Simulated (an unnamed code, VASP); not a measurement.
Two plane-wave programs on SrB

The input INCAR:

```
PREC = Accurate
ENCUT = 600
EDIFF = 1E-7
ISMEAR = 0
SIGMA = 0.1
LREAL = False
LASPH = True
NELM = 60
ALGO = Normal
ISIF = 3
LWAVE = False
LCHARG = False
GGA = PE
IBRION = 2
NSW = 90
EDIFFG = -0.04
```

File KPOINTS:

```
Automatic mesh
0
Gamma
  4 4 4
```

The input POSCAR:

```
SrB
1.0
    3.8461404900      0.0000000000      0.0000000000
    0.0000000000      3.8461404900      0.0000000000
    0.0000000000      0.0000000000      4.9284890800
Sr B
2 2
Direct
    0.0000000000      0.5000000000      0.2353738500
    0.5000000000      0.0000000000      0.7646261500
    0.5000000000      0.5000000000      0.0000000000
    0.0000000000      0.0000000000      0.0000000000
```

Input for the unnamed code:

```yaml
crystal:
  lattice:
    - [3.84614049, 0.0, 0.0]
    - [0.0, 3.84614049, 0.0]
    - [0.0, 0.0, 4.92848908]
  atoms:
    - { symbol: Sr, position: [0.0, 0.5, 0.23537385] }
    - { symbol: Sr, position: [0.5, 0.0, 0.76462615] }
    - { symbol: B, position: [0.5, 0.5, 0.0] }
    - { symbol: B, position: [0.0, 0.0, 0.0] }
basis:
  ecutwfc: 420
kpoints:
  mp_grid: { grid: [4, 4, 4] }
hamiltonian:
  xc: pbe
scf:
  occupations: { method: gaussian, width: 0.1 }
  lower_state_search: "off"
output:
  forces: true
  stress: true
  eigenvalues: true
relax:
  adjacent_minimum: "off"
  f_tol: 0.04
  max_steps: 70
  cell: { stress_tol: 0.4 }
```

Change from the starting cell: species swapped into the SnO type (P4/nmm, No. 129).

Alike in both runs: task relaxation of cell and atoms; functional PBE; k mesh 4 × 4 × 4; occupations gaussian, width 0.1 eV; no spin polarisation.

```csv
,VASP,unnamed code
version,VASP 6.6.1,unnamed code
potentials or method,"VASP PAW PBE potentials, release 64 (Sr_sv, B)","scalar-relativistic, plane waves, PAW"
plane-wave cutoff (eV),600,420
valence electrons in the cell,26,26
```

|  | VASP | unnamed code | unnamed code less VASP |
| --- | --- | --- | --- |
| gap on the k mesh at the Fermi level, each at its own relaxed structure (eV) | none | none | - |
| relaxed volume (Å³/atom) | 21.27 | 21.21 | -0.063 |
| relaxed length of the cell vector where the two differ most in proportion (Å) | 4.885 | 4.880 | -0.0053 |

A gap of «none» marks a metal or a gap that the smearing closes.

The k mesh is coarse, so the values compare programs but aren't converged. Noted on VASP's run: the volume moved by over 15 %.

Cost of the runs:

- unnamed code: 54 s of wall time on 1 thread of an Arm Neoverse N1, started by `dft run input.yaml --threads 1 --pin off --max-ram 2560MiB --backend cpu --events-out ev --progress --plain --runs-dir out`.

Each run was timed once on a shared host, so it is rough. The unnamed code's time covers its whole relaxation, of 16 steps. The unnamed code was a development build. These times show the scale of the cost.
